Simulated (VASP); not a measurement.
Here is a VASP 6.6.1 calculation.

The input INCAR:

```
SYSTEM = CdGa15N15
PREC = Accurate
ENCUT = 520
EDIFF = 1E-6
ISMEAR = 0
SIGMA = 0.01
LREAL = Auto
LASPH = .True.
NELM = 120
ALGO = Normal
ISIF = 2
LWAVE = .False.
LCHARG = .True.
GGA = PE
LELF = .True.
LVHAR = .True.
NBANDS = 162
GGA_COMPAT = .False.
ISYM = -1
```

KPOINTS

```
explicit points
1
Reciprocal
  0.25000000   0.25000000   0.25000000 1
```

Contents of POSCAR:

```
CdGa15N15
1.0
    6.4372426888      0.0000000007      0.0000000000
   -3.2186213488      5.5748157007      0.0000000000
    0.0000000000      0.0000000000     10.4870679900
Ga N Cd
15 15 1
Direct
    0.3427382522      0.1704378135      0.2462929482
    0.1585771187      0.3367616365      0.5010164433
    0.3333226515      0.1673158669      0.7530282969
    0.1673616601      0.3369525051      0.9992609375
    0.3417231184      0.6699291189      0.2487886445
    0.1572502219      0.8165385619      0.5023724012
    0.3369283251      0.6680053882      0.7492884525
    0.1674454419      0.8364857131      0.9997056439
    0.8412081983      0.1662334449      0.2490875410
    0.8297201128      0.1676483999      0.7488783394
    0.6685714596      0.3375190764      0.9981153581
    0.8410393668      0.6726198662      0.2509950263
    0.6785395388      0.8379560821      0.4989733904
    0.8304798942      0.6636577590      0.7492955024
    0.6682652757      0.8370269903      0.9989403484
    0.1753116265      0.3373818898      0.1885349714
    0.3327589794      0.1691062381      0.9412702824
    0.1650755052      0.3329266333      0.6887767180
    0.3418533509      0.6694660458      0.4378722733
    0.1741579810      0.8368097057      0.1892587125
    0.3344376563      0.6699399259      0.9380750370
    0.1667904743      0.8346029097      0.6893864470
    0.8428446590      0.1616586609      0.4336830066
    0.6762020866      0.3375717574      0.1884758118
    0.8352692301      0.1698183787      0.9389372056
    0.6618652936      0.3324199661      0.6967702890
    0.8443014745      0.6831433126      0.4336333907
    0.6714362787      0.8349831483      0.1861718612
    0.8355373503      0.6709683948      0.9392919109
    0.6682776827      0.8348728930      0.6882756339
    0.5859092371      0.2910712505      0.4861296062
```

Potentials or basis: VASP PAW PBE potentials, release 64 (Ga_d, N, Cd).

Command:

```console
$ cat potpaw_PBE.64/Ga_d/POTCAR potpaw_PBE.64/N/POTCAR potpaw_PBE.64/Cd/POTCAR > POTCAR
$ mpirun -np 1 vasp_std > vasp.out
```

Problem. Predict the pressure.

Solution. 0.9 GPa.

Problem. Predict the largest force.

Solution. 0.081 eV/Å.

Problem. What does it give for the band gap on the k mesh?

Solution. 2.47 eV.

Stress tensor (GPa, compression positive):
```
 0.55 -1.93 -0.74
-1.93 -0.49 -0.23
-0.74 -0.23  2.56
```

Cost: the PBE single point behind this (31 atoms in its input) took 2.6 min of wall time on one MPI rank of Intel Xeon Platinum 8488C (Sapphire Rapids). The host was shared with other jobs.
